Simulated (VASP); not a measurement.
Runs of VASP 6.6.1 on RaH2. The structure is that of space group Fm-3m (No. 225), or close to it. The cells are those of the table. 

```tsv
cell	gap on the mesh (eV)	pressure (GPa)
a = 4.665 Å, angles 60.0°, 3 atoms	1.39	-1.6
a = 4.535 Å, angles 60.0°, 3 atoms	1.32	0.5
a = 4.745 Å, angles 60.0°, 3 atoms	(a)	-2.6
a = 4.625 Å, angles 60.0°, 3 atoms	1.37	-1.1
a = 4.504 Å, angles 60.0°, 3 atoms	(b)	1.1
a = 4.586 Å, angles 60.0°, 3 atoms	1.35	-0.4
a = 4.867 Å, angles 60.0°, 3 atoms	1.47	-3.7
a = 4.565 Å, angles 60.0°, 3 atoms	1.34	-0.1
```

Alike in all rows: task single point; level PBEsol; potentials or basis VASP PAW PBE potentials, release 64 (Ra_sv, H); no spin polarisation; k mesh 6 × 6 × 6; cutoff (eV) 500; smearing gaussian 0.05 eV.

Problem. Estimate the missing entries.

Solution. (a) 1.42; (b) 1.31.

Caveats: the PAW data sets were made with another functional, which shifts forces and pressure a little; spin-orbit coupling is left out, which moves the levels of the heavy elements; the cell stands under tension (at least some runs).

A k mesh can miss the band edges, and the runs leave out spin-orbit coupling on Ra.

Timing: 8 timed runs behind this (PBEsol single point; inputs of 3 atoms) took 26 to 34 s of wall time each (median 29 s), on one MPI rank of Intel Xeon Platinum 8488C (Sapphire Rapids). Launch command: `mpirun -np 1 vasp_std > vasp.out`. The hosts were shared with other jobs.
